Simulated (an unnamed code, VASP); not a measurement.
## One calculation of Mn, two programs

INCAR

```
SYSTEM = Mn
PREC = Accurate
ENCUT = 500
EDIFF = 1E-6
ISMEAR = -1
SIGMA = 0.05
LREAL = .FALSE.
LASPH = .TRUE.
NELM = 200
ALGO = Normal
ISIF = 2
LWAVE = .FALSE.
LCHARG = .FALSE.
ISPIN = 2
MAGMOM = 3 -3
LORBIT = 11
LMAXMIX = 4
GGA = PS
NBANDS = 24
GGA_COMPAT = .FALSE.
```

File KPOINTS:

```
Automatic mesh
0
G
  17 17 9
  0 0 0
```

POSCAR

```
Mn
1.0
    2.5458509194      0.0000000000      0.0000000000
   -1.2729254597      2.2047715704      0.0000000000
    0.0000000000      0.0000000000      4.1179003771
Mn
2
Direct
    0.3333333333      0.6666666667      0.2500000000
    0.6666666667      0.3333333333      0.7500000000
```

Input for the unnamed code:

```yaml
crystal:
  lattice:
    - [2.5458509194, 0.0, 0.0]
    - [-1.2729254597, 2.2047715704, 0.0]
    - [0.0, 0.0, 4.1179003771]
  atoms:
    - { symbol: Mn, position: [0.3333333333, 0.6666666667, 0.25], spin: 3.0 }
    - { symbol: Mn, position: [0.6666666667, 0.3333333333, 0.75], spin: -3.0 }
hamiltonian:
  xc: pbesol
  pseudopotentials:
    kind: paw
    paw:
      Mn: "pseudopotentials/Mn.paw"
basis:
  ecutwfc: 420
  fft_grid_basis: typed
kpoints:
  mp_grid: { grid: [17, 17, 9], shift: [0, 0, 0] }
magnetization:
  spin_polarized: true
scf:
  occupations: { method: fermi_dirac, width: 0.05 }
  lower_state_search: "off"
output:
  stress: true
```

Alike in both runs: task single point; functional PBEsol; k mesh 17 × 17 × 9; occupations fermi-dirac, width 0.05 eV; collinear spin.

```csv
,VASP,unnamed code
version,VASP 6.6.1,unnamed code
potentials or method,"VASP PAW PBE potentials, release 64 (Mn_pv)","plane waves (420 eV) with PAW, scalar-relativistic"
plane-wave cutoff (eV),500,420
valence electrons in the cell,26,30
```

The unnamed code gave:

```
pressure (GPa)                                                : -23.9
traceless stress, the component that is largest in VASP (GPa) : 0.72
net moment per atom (μB)                                      : 0.00
size of the moment on the site where the two differ most (μB) : 0.84
```

**Question.** What did VASP give for the same quantities?

**Answer.** Pressure (GPa): -23.8; traceless stress, the component that is largest in VASP (GPa): 0.73; net moment per atom (μB): 0.00; size of the moment on the site where the two differ most (μB): 0.90.

VASP's potentials were made for PBE, not for PBEsol, and the unnamed code warns of the same on its side. Site moments also hang on the region over which each program counts them. VASP's potentials hold 26 valence electrons a cell and the unnamed code's 30, so a difference there can come from the potentials and not from the codes.

Time and hardware:

|  | unnamed code | VASP |
| --- | --- | --- |
| wall time | 18 s | not given |
| run on | 2 threads | 1 core |
| processor | Intel Xeon Platinum 8259CL (Skylake/Cascade Lake) | virtual AMD Turin |
| launch command | not recorded | `mpirun -np 1 vasp_std > vasp.out` |

Each run was timed once on a host shared with other jobs, which can slow it. A run may also have computed things that aren't shown. The unnamed code was a development build. These times show the scale of the cost.
